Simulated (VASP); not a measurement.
# MoS (Pm-3m) in VASP: single point with PBE

Aim: the single point of MoS with PBE.

Program: VASP 6.6.1. These are calculated values, not measurements. Logs are shortened: lines on timing, memory, paths and dates and some standing lists are left out, and cuts for length are marked.

## (1) The cell of the first run

The structure is cubic, space group Pm-3m (No. 221). Conventional cell: a = 3.324 Å, b = 3.324 Å, c = 3.324 Å, α = 90.00°, β = 90.00°, γ = 90.00°. Within 3.8 Å of Mo (site symmetry m-3m) lie 8 S at 2.88 Å and 6 Mo at 3.32 Å. S (site symmetry m-3m) has 8 Mo at 2.88 Å and 6 S at 3.32 Å within 3.8 Å.

## (2) Single point, PBE, collinear spin

Contents of INCAR:

```
SYSTEM = MoS
PREC = Accurate
ENCUT = 500
EDIFF = 1E-6
ISMEAR = 0
SIGMA = 0.1
LREAL = .FALSE.
LASPH = .TRUE.
NELM = 200
ALGO = Normal
ISIF = 2
LWAVE = .FALSE.
LCHARG = .FALSE.
ISPIN = 2
MAGMOM = 1 0
LORBIT = 11
LMAXMIX = 4
GGA = PE
NBANDS = 21
GGA_COMPAT = .FALSE.
```

Contents of KPOINTS:

```
Automatic mesh
0
G
  6 6 6
  0 0 0
```

Contents of POSCAR:

```
MoS
1.0
    3.3241232317      0.0000000000      0.0000000000
    0.0000000000      3.3241232317      0.0000000000
    0.0000000000      0.0000000000      3.3241232317
Mo S
1 1
Direct
    0.0000000000      0.0000000000      0.0000000000
    0.5000000000      0.5000000000      0.5000000000
```

Potentials or basis: VASP PAW PBE potentials, release 64 (Mo_sv, S).

Launch:

```sh
$ cat potpaw_PBE.64/Mo_sv/POTCAR potpaw_PBE.64/S/POTCAR > POTCAR
$ mpirun -np 1 vasp_std > vasp.out
```

OUTCAR:

```text
SYSTEM = MoS
   PREC = Accurate
   ENCUT = 500
   EDIFF = 1E-6
   ISMEAR = 0
   LREAL = .FALSE.
   LASPH = .TRUE.
   NELM = 200
   ISIF = 2
   ISPIN = 2
   LORBIT = 11
   GGA = PE

 ion  position               nearest neighbor table
   1  0.000  0.000  0.000-   2 2.88   2 2.88   2 2.88   2 2.88   2 2.88   2 2.88   2 2.88   2 2.88

   2  0.500  0.500  0.500-   1 2.88   1 2.88   1 2.88   1 2.88   1 2.88   1 2.88   1 2.88   1 2.88

  LATTYP: Found a simple cubic cell.
 ALAT       =     3.3241232317

  Lattice vectors:

 A1 = (   3.3241232317,   0.0000000000,   0.0000000000)
 A2 = (   0.0000000000,   3.3241232317,   0.0000000000)
 A3 = (   0.0000000000,   0.0000000000,   3.3241232317)

Analysis of symmetry for initial positions (statically):
=====================================================================
 Subroutine PRICEL returns:
 Original cell was already a primitive cell.

 Routine SETGRP: Setting up the symmetry group for a
 simple cubic supercell.

 Subroutine GETGRP returns: Found 48 space group operations
 (whereof 48 operations were pure point group operations)
 out of a pool of 48 trial point group operations.

The static configuration has the point symmetry O_h .

Analysis of symmetry for dynamics (positions and initial velocities):
=====================================================================
 Subroutine PRICEL returns:
 Original cell was already a primitive cell.

 Routine SETGRP: Setting up the symmetry group for a
 simple cubic supercell.

 Subroutine GETGRP returns: Found 48 space group operations
 (whereof 48 operations were pure point group operations)
 out of a pool of 48 trial point group operations.

The dynamic configuration has the point symmetry O_h .

Analysis of structural, dynamic, and magnetic symmetry:
=====================================================================
 Subroutine PRICEL returns:
 Original cell was already a primitive cell.

 Routine SETGRP: Setting up the symmetry group for a
 simple cubic supercell.

 Subroutine GETGRP returns: Found 48 space group operations
 (whereof 48 operations were pure point group operations)
 out of a pool of 48 trial point group operations.

The overall configuration has the point symmetry O_h .

 Subroutine INISYM returns: Found 48 space group operations
 (whereof 48 operations are pure point group operations),
 and found     1 'primitive' translations

----------------------------------------------------------------------------------------

                                     Primitive cell

  volume of cell :      36.7309

  direct lattice vectors                    reciprocal lattice vectors
     3.324123232  0.000000000  0.000000000     0.300831206  0.000000000  0.000000000
     0.000000000  3.324123232  0.000000000     0.000000000  0.300831206  0.000000000
     0.000000000  0.000000000  3.324123232     0.000000000  0.000000000  0.300831206

  length of vectors
     3.324123232  3.324123232  3.324123232     0.300831206  0.300831206  0.300831206

  position of ions in fractional coordinates (direct lattice)
     0.000000000  0.000000000  0.000000000
     0.500000000  0.500000000  0.500000000

  ion indices of the primitive-cell ions
   primitive index   ion index
                 1           1
                 2           2

----------------------------------------------------------------------------------------

 KPOINTS: Automatic mesh

Automatic generation of k-mesh.
 Grid dimensions read from file:
 generate k-points for:    6    6    6

 Generating k-lattice:

  Cartesian coordinates                     Fractional coordinates (reciprocal lattice)
     0.050138534  0.000000000  0.000000000     0.166666667  0.000000000  0.000000000
     0.000000000  0.050138534  0.000000000     0.000000000  0.166666667  0.000000000
     0.000000000  0.000000000  0.050138534     0.000000000  0.000000000  0.166666667

  Length of vectors
     0.050138534  0.050138534  0.050138534

  Shift w.r.t. Gamma in fractional coordinates (k-lattice)
     0.000000000  0.000000000  0.000000000

 Subroutine IBZKPT returns following result:
 ===========================================

 Found     20 irreducible k-points:

 Following reciprocal coordinates:
            Coordinates               Weight
  0.000000  0.000000  0.000000      1.000000
  0.166667  0.000000  0.000000      6.000000
  0.333333  0.000000  0.000000      6.000000
  0.500000  0.000000  0.000000      3.000000
  0.166667  0.166667  0.000000     12.000000
  0.333333  0.166667  0.000000     24.000000
[... 12 lines left out ...]
  0.500000  0.500000  0.333333      6.000000
  0.500000  0.500000  0.500000      1.000000
   k-points           NKPTS =     20   k-points in BZ     NKDIM =     20   number of bands    NBANDS=     21
   number of dos      NEDOS =    301   number of ions     NIONS =      2
   total plane-waves  NPLWV =  13824
   dimension x,y,z NGX =    24 NGY =   24 NGZ =   24
   dimension x,y,z NGXF=    48 NGYF=   48 NGZF=   48
   ions per type =               1   1
   NGX,Y,Z   is equivalent  to a cutoff of  12.00, 12.00, 12.00 a.u.
   NGXF,Y,Z  is equivalent  to a cutoff of  24.01, 24.01, 24.01 a.u.
 SYSTEM =  MoS
   PREC   = accura    normal or accurate (medium, high low for compatibility)
   ISTART =      0    job   : 0-new  1-cont  2-samecut
   ICHARG =      2    charge: 1-file 2-atom 10-const
   ISPIN  =      2    spin polarized calculation?
   LNONCOLLINEAR =      F non collinear calculations
   LSORBIT =      F    spin-orbit coupling
   LASPH  =      T    aspherical Exc in radial PAW
   ENCUT  =  500.0 eV  36.75 Ry    6.06 a.u.   6.06  6.06  6.06*2*pi/ulx,y,z
   NELM   =    200;   NELMIN=  2; NELMDL= -5     # of ELM steps
   EDIFF  = 0.1E-05   stopping-criterion for ELM
   LREAL  =      F    real-space projection
   EDIFFG = 0.1E-04   stopping-criterion for IOM
   NSW    =      0    number of steps for IOM
   IBRION =     -1    ionic relax: 0-MD 1-quasi-New 2-CG
   NFREE  =      0    steps in history (QN), initial steepest desc. (CG)
   ISIF   =      2    stress and relaxation
   ISYM   =      2    0-nonsym 1-usesym 2-fastsym
   POTIM  = 0.5000    time-step for ionic-motion
   TEBEG  =    0.0;   TEEND  =   0.0 temperature during run
   PSTRESS=    0.0 pullay stress
   NELECT =      20.0000    total number of electrons
   NUPDOWN=      -1.0000    fix difference up-down
   EMIN   =  10.00;   EMAX   =-10.00  energy-range for DOS
   EFERMI =   0.00;   METHOD = LEGACY
   ISMEAR =     0;   SIGMA  =   0.10  broadening in eV -4-tet -1-fermi 0-gaus
   EFERMI_NEDOS =   21; number of points for ismear=-14 and -15
   IALGO  =     38    algorithm
   IMIX   =      4    mixing-type and parameters
     AMIX     =   0.40;   BMIX     =  1.00
     AMIX_MAG =   1.60;   BMIX_MAG =  1.00
  volume/ion in A,a.u.               =      18.37       123.94
  Fermi-wavevector in a.u.,A,eV,Ry     =   1.336824  2.526232 24.314966  1.787100
  Thomas-Fermi vector in A             =   2.465421
   LORBIT       =     11    0 simple, 1 ext, 2 COOP (PROOUT), +10 PAW based schemes
   GGA     = PE    functional components
   LHFCALC =     F    Hartree Fock is set to
   AEXX    =    0.0000 exact exchange contribution
   IVDW    =     0    specifies the selected vdW correction
   LEPSILON=     F    determine dielectric tensor
   LRPA    =     F    only Hartree local field effects (RPA)
 spin polarized calculation
 Gauss-broadening in eV      SIGMA  =   0.10
  energy-cutoff  :      500.00
  volume of cell :       36.73
 maximum number of plane-waves:       952
   NGX = 13   NGY = 13   NGZ = 13

 number of electron      19.9999997 magnetization       0.0028076

 number of electron      19.9999997 magnetization      -0.0007085

 Free energy of the ion-electron system (eV)
  ---------------------------------------------------
  ext. energy  EPLUGINS =         0.00000000
  ---------------------------------------------------
  free energy    TOTEN  =       -14.08420744 eV

  energy without entropy =      -14.07354525  energy(sigma->0) =      -14.07887634

 E-fermi :   8.5140     XC(G=0): -11.4748

 val. band max:        8.4921014075   @ k =   0.5000   0.3333   0.3333
 cond. band min:       8.5764093782   @ k =   0.5000   0.5000   0.3333
 fundamental gap:      0.0843079707
 Fermi energy:         8.5139801486

 spin component 1

 k-point     1 :       0.0000    0.0000    0.0000
  band No.  band energies     occupation
      1     -52.8567      1.00000
      2     -26.8257      1.00000
      3     -26.8257      1.00000
      4     -26.8257      1.00000
      5      -6.1062      1.00000
      6       5.9713      1.00000
[... 13 lines left out ...]
     20      23.6349      0.00000
     21      23.6349      0.00000

 k-point     2 :       0.1667    0.0000    0.0000
  band No.  band energies     occupation
      1     -52.8544      1.00000
      2     -26.8622      1.00000
      3     -26.8226      1.00000
      4     -26.8226      1.00000
      5      -5.8762      1.00000
      6       4.3077      1.00000
[... 13 lines left out ...]
     20      22.9581      0.00000
     21      25.5137      0.00000

 k-point     3 :       0.3333    0.0000    0.0000
  band No.  band energies     occupation
      1     -52.8496      1.00000
      2     -26.9343      1.00000
      3     -26.8162      1.00000
      4     -26.8162      1.00000
      5      -5.3381      1.00000
      6       2.3272      1.00000
[... 13 lines left out ...]
     20      22.5398      0.00000
     21      26.0042      0.00000
[... 361 lines left out ...]
 k-point    19 :       0.5000    0.5000    0.3333
  band No.  band energies     occupation
      1     -52.8312      1.00000
      2     -26.9382      1.00000
      3     -26.9382      1.00000
      4     -26.9010      1.00000
      5      -3.9661      1.00000
      6       2.7425      1.00000
[... 13 lines left out ...]
     20      26.2110      0.00000
     21      26.2110      0.00000

 k-point    20 :       0.5000    0.5000    0.5000
  band No.  band energies     occupation
      1     -52.8289      1.00000
      2     -26.9340      1.00000
      3     -26.9340      1.00000
      4     -26.9340      1.00000
      5      -3.6855      1.00000
      6       2.5581      1.00000
[... 13 lines left out ...]
     20      27.5327      0.00000
     21      27.5327      0.00000
 Fermi energy:         8.5139801486

 spin component 2

 k-point     1 :       0.0000    0.0000    0.0000
  band No.  band energies     occupation
      1     -52.8571      1.00000
      2     -26.8262      1.00000
      3     -26.8262      1.00000
      4     -26.8262      1.00000
      5      -6.1061      1.00000
      6       5.9706      1.00000
[... 13 lines left out ...]
     20      23.6347      0.00000
     21      23.6347      0.00000

 k-point     2 :       0.1667    0.0000    0.0000
  band No.  band energies     occupation
      1     -52.8547      1.00000
      2     -26.8626      1.00000
      3     -26.8230      1.00000
      4     -26.8230      1.00000
      5      -5.8762      1.00000
      6       4.3076      1.00000
[... 13 lines left out ...]
     20      22.9581      0.00000
     21      25.5142      0.00000

 k-point     3 :       0.3333    0.0000    0.0000
  band No.  band energies     occupation
      1     -52.8500      1.00000
      2     -26.9347      1.00000
      3     -26.8166      1.00000
      4     -26.8166      1.00000
      5      -5.3381      1.00000
      6       2.3270      1.00000
[... 13 lines left out ...]
     20      22.5398      0.00000
     21      26.0038      0.00000
[... 361 lines left out ...]
 k-point    19 :       0.5000    0.5000    0.3333
  band No.  band energies     occupation
      1     -52.8316      1.00000
      2     -26.9386      1.00000
      3     -26.9386      1.00000
      4     -26.9014      1.00000
      5      -3.9660      1.00000
      6       2.7425      1.00000
[... 13 lines left out ...]
     20      26.2109      0.00000
     21      26.2109      0.00000

 k-point    20 :       0.5000    0.5000    0.5000
  band No.  band energies     occupation
      1     -52.8293      1.00000
      2     -26.9344      1.00000
      3     -26.9344      1.00000
      4     -26.9344      1.00000
      5      -3.6854      1.00000
      6       2.5581      1.00000
[... 13 lines left out ...]
     20      27.5327      0.00000
     21      27.5327      0.00000

------------------------ aborting loop because EDIFF is reached ----------------------------------------

  FORCE on cell =-STRESS in cart. coord.  units (eV):
  Direction    XX          YY          ZZ          XY          YZ          ZX
  --------------------------------------------------------------------------------------
  -------------------------------------------------------------------------------------
  Total       -7.1533873     -7.1533873     -7.1533873     -0.0000000     -0.0000000      0.0000000
  in kB     -312.0261362   -312.0261362   -312.0261362     -0.0000000     -0.0000000      0.0000000
  external PRESSURE =    -312.0261362 kB  Pullay stress =       0.0000000 kB

 VOLUME and BASIS-vectors are now :
 -----------------------------------------------------------------------------
  energy-cutoff  :      500.00
  volume of cell :       36.73
      direct lattice vectors                 reciprocal lattice vectors
     3.324123232  0.000000000  0.000000000     0.300831206  0.000000000  0.000000000
     0.000000000  3.324123232  0.000000000     0.000000000  0.300831206  0.000000000
     0.000000000  0.000000000  3.324123232     0.000000000  0.000000000  0.300831206

 POSITION                                       TOTAL-FORCE (eV/Angst)
 -----------------------------------------------------------------------------------
      0.00000      0.00000      0.00000         0.000000      0.000000      0.000000
      1.66206      1.66206      1.66206         0.000000      0.000000      0.000000
 -----------------------------------------------------------------------------------
    total drift:                                0.000000      0.000000     -0.000000

  FREE ENERGIE OF THE ION-ELECTRON SYSTEM (eV)
  ---------------------------------------------------
  free  energy   TOTEN  =       -14.0842074423 eV

  energy  without entropy=      -14.0735452450  energy(sigma->0) =      -14.07887634

 total charge

# of ion       s       p       d       tot
------------------------------------------
    1        2.184   6.062   3.745  11.991
    2        1.346   2.189   0.000   3.535
--------------------------------------------------
tot          3.530   8.251   3.745  15.526

 magnetization (x)

# of ion       s       p       d       tot
------------------------------------------
    1       -0.000  -0.000  -0.000  -0.000
    2        0.000   0.000   0.000   0.000
--------------------------------------------------
tot         -0.000   0.000  -0.000  -0.000
```

Run time: 16 s. Hardware: 1 thread of Intel Xeon 8481C, shared host; peak memory 0.16 GiB.

What came out:

| Property | Result |
| --- | --- |
| Free energy | -14.0842 eV |
| Pressure | -31.2 GPa |
| Band gap on the k mesh | zero (filled and empty bands overlap) |
| Net moment | 0.00 μB per cell |
| Valence electrons inside the program's atomic spheres | Mo 11.99; S 3.54 |

Levels at points of the mesh, in eV from the Fermi level:
Spin up:
```csv
k point,band 7,band 8,band 9,band 10,band 11,band 12,band 13,band 14
"(0.00, 0.00, 0.00)",-2.54,-2.09,-2.09,-2.09,0.56,0.56,0.56,1.45
"(0.50, 0.00, 0.00)",-3.15,-3.15,-1.87,0.81,1.32,2.50,2.50,4.66
"(0.50, 0.50, 0.00)",-5.10,-2.31,-1.15,-0.57,-0.57,-0.19,1.67,4.08
"(0.50, 0.50, 0.50)",-5.96,-5.96,1.75,1.75,2.96,2.96,2.96,3.08
```
Spin down:
```tsv
k point	band 7	band 8	band 9	band 10	band 11	band 12	band 13	band 14
(0.00, 0.00, 0.00)	-2.54	-2.09	-2.09	-2.09	0.56	0.56	0.56	1.45
(0.50, 0.00, 0.00)	-3.15	-3.15	-1.88	0.81	1.31	2.50	2.50	4.66
(0.50, 0.50, 0.00)	-5.10	-2.31	-1.15	-0.57	-0.57	-0.19	1.67	4.08
(0.50, 0.50, 0.50)	-5.96	-5.96	1.74	1.74	2.96	2.96	2.96	3.08
```

Caveat: the cell stands under tension.

The gap in the log of VASP goes by the Fermi energy; the results here count the filled bands.